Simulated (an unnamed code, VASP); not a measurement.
# One calculation of MgSe, two programs

```
CELL_PARAMETERS angstrom
0.00000 2.72550 2.72550
2.72550 0.00000 2.72550
2.72550 2.72550 0.00000
ATOMIC_POSITIONS crystal
Mg 0.00000 0.00000 0.00000
Se 0.50000 0.50000 0.50000
```

Alike in both runs: task electric field gradients; functional PBE; k mesh 6 × 6 × 6; occupations fermi-dirac, width 0.02 eV; no spin polarisation.

|  | VASP | unnamed code |
| --- | --- | --- |
| version | VASP 6.6.1 | unnamed code |
| potentials or method | VASP PAW PBE potentials, release 64 (Mg, Se) | PAW with the unnamed code's default frozen-core files, scalar-relativistic |
| plane-wave cutoff (eV) | 520 | 420 |
| valence electrons in the cell | 8 | 26 |

|  | VASP | unnamed code | unnamed code less VASP |
| --- | --- | --- | --- |
| gap on the k mesh at the Fermi level (eV) | 1.80 | 1.82 | +0.023 |
| pressure (GPa) | 1.9 | 2.1 | +0.12 |

The functional is the same, so the differences come from potentials, cutoffs and numerics. VASP's potentials hold 8 valence electrons a cell and the unnamed code's 26, so a difference there can come from the potentials and not from the codes.
